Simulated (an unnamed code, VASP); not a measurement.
Al16Si: VASP beside the unnamed code

The input INCAR:

```
SYSTEM = Al16Si
  PREC = Accurate
  ENCUT = 400
  EDIFF = 1E-6
  ISMEAR = 1
  SIGMA = 0.1
  LREAL = .False.
  LASPH = .True.
  NELM = 120
  ALGO = Normal
  ISIF = 2
  LWAVE = .False.
  LCHARG = .True.
  GGA = CA
  LELF = .True.
  LVHAR = .True.
  NBANDS = 40
  GGA_COMPAT = .False.
```

File KPOINTS:

```
regular mesh
0
Gamma
  3 3 3
  0 0 0
```

POSCAR

```
Al16Si
1.0
   -4.0389296000      4.0389296000      4.0389296000
    4.0389296000     -4.0389296000      4.0389296000
    4.0389296000      4.0389296000     -4.0389296000
Al Si
16 1
Direct
    0.0000922100      0.0142303900      0.0410519000
   -0.0105246000      0.2356513200      0.7484379400
    0.0012605300      0.4353389300      0.4711473700
   -0.0087511600      0.7541043600      0.2803244600
    0.3204742900      0.0731919800      0.7895054900
    0.2610435700      0.2544297900      0.5079226600
    0.2206531600      0.4863488100      0.2333207900
    0.2483680500      0.7539364200      0.0230652800
    0.4885175100      0.0217338400      0.5008717900
    0.5074067100      0.2720427500      0.2662767300
    0.4868556200      0.5161158300     -0.0064652200
    0.4891160700      0.7542304800      0.7464245100
    0.7247986500     -0.0077539100      0.2319500000
    0.7608955700      0.2541241900      0.0079719200
    0.7401830000      0.4938056600      0.7803965000
    0.6542375400      0.7537288100      0.4390068100
    0.9736429600      0.7546816700      0.6809276900
```

Input for the unnamed code:

```yaml
crystal:
  lattice:
    - [-4.0389296, 4.0389296, 4.0389296]
    - [4.0389296, -4.0389296, 4.0389296]
    - [4.0389296, 4.0389296, -4.0389296]
  atoms:
    - { symbol: Al, position: [9.221e-05, 0.01423039, 0.0410519] }
    - { symbol: Al, position: [-0.0105246, 0.23565132, 0.74843794] }
    - { symbol: Al, position: [0.00126053, 0.43533893, 0.47114737] }
    - { symbol: Al, position: [-0.00875116, 0.75410436, 0.28032446] }
    - { symbol: Al, position: [0.32047429, 0.07319198, 0.78950549] }
    - { symbol: Al, position: [0.26104357, 0.25442979, 0.50792266] }
    - { symbol: Al, position: [0.22065316, 0.48634881, 0.23332079] }
    - { symbol: Al, position: [0.24836805, 0.75393642, 0.02306528] }
    - { symbol: Al, position: [0.48851751, 0.02173384, 0.50087179] }
    - { symbol: Al, position: [0.50740671, 0.27204275, 0.26627673] }
    - { symbol: Al, position: [0.48685562, 0.51611583, -0.00646522] }
    - { symbol: Al, position: [0.48911607, 0.75423048, 0.74642451] }
    - { symbol: Al, position: [0.72479865, -0.00775391, 0.23195] }
    - { symbol: Al, position: [0.76089557, 0.25412419, 0.00797192] }
    - { symbol: Al, position: [0.740183, 0.49380566, 0.7803965] }
    - { symbol: Al, position: [0.65423754, 0.75372881, 0.43900681] }
    - { symbol: Si, position: [0.97364296, 0.75468167, 0.68092769] }
basis:
  ecutwfc: 420
  xc_grid: 2
hamiltonian:
  xc: lda
  pseudopotentials: { kind: paw, paw: { folder: soft_1 } }
kpoints:
  mp_grid: { grid: [3, 3, 3] }
scf:
  occupations: { method: methfessel_paxton, width: 0.1 }
  max_iter: 160
output:
  forces: true
  eigenvalues: true
checkpoint:
  write: "../q0.end.lda.run"
  compress: false
  write_wavefunctions: false
  write_every: 100000
```

Alike in both runs: task single point; functional LDA; k mesh 3 × 3 × 3; occupations methfessel-paxton of order 1, width 0.1 eV; no spin polarisation.

```csv
,VASP,unnamed code
version,VASP 6.6.1,unnamed code
potentials or method,"VASP PAW LDA potentials, release 64 (Al, Si)",plane-wave PAW DFT
plane-wave cutoff (eV),400,420
valence electrons in the cell,52,52
```

```tsv
	VASP	unnamed code	unnamed code less VASP
rms of the force components (eV/Å)	0.014	0.015	+0.0008
```

The unnamed code warns that its potentials were made for another functional, while VASP's fit it. LDA's correlation is that of Perdew and Zunger in VASP and of Perdew and Wang (1992) in the unnamed code. Atom by atom the forces differ by 0.001 eV/Å (rms over components).

The k mesh is coarse, so the values compare programs but aren't converged.

Time and hardware:

- unnamed code: 2.4 s of wall time on 8 threads of an Intel Xeon Platinum 8375C (Ice Lake), started by `dft run input.yaml --threads 8 --pin off --max-ram 19783MiB --backend cpu --events-out ev --progress --plain --runs-dir out`.

Each time is that of a single run on a host shared with other jobs, which can slow it. A time includes anything else that the run computed. The unnamed code was a development build.
